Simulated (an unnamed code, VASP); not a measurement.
## WS2 in VASP and in the unnamed code

```
S W
1.0
     3.17419    0.00000    0.00000
    -1.58709    2.74893    0.00000
     0.00000    0.00000   21.34000
S W
2 1
Direct
  0.66667 0.33333 0.35243
  0.66667 0.33333 0.49879
  0.33333 0.66667 0.42561
```

Alike in both runs: task single point; functional PBEsol; k mesh 12 × 12 × 1; occupations gaussian, width 0.04 eV; no spin polarisation.

|  | VASP | unnamed code |
| --- | --- | --- |
| version | VASP 6.6.1 | unnamed code |
| potentials or method | VASP PAW PBE potentials, release 64 (S, W_sv), cutoff 400 eV | scalar-relativistic, plane waves, PAW |
| valence electrons in the cell | 26 | 26 |

The unnamed code gave:

```
gap on the k mesh at the Fermi level (eV) : 1.82
least direct gap on the mesh (eV)         : 1.82
rms of the force components (eV/Å)        : 0.048
```

Q: Which values does VASP return?

A: gap on the k mesh at the Fermi level (eV): 1.82; least direct gap on the mesh (eV): 1.82; rms of the force components (eV/Å): 0.038.

VASP's potentials were made for PBE, not for PBEsol, and the unnamed code warns of the same on its side. The unnamed code's warnings: xc potential rough in thin density.

Spin-orbit coupling is off throughout.

Run times:

- unnamed code: 2.6 s of wall time on 2 threads of an Intel Xeon 6975P-C (Granite Rapids), started by `dft run input.yaml --threads 2 --pin off --max-ram 5120MiB --backend cpu --events-out ev --progress --plain --runs-dir out`.

Each run was timed once on a shared host, so it is rough. A time includes anything else that the run computed. The unnamed code was a development build. These times show the scale of the cost.
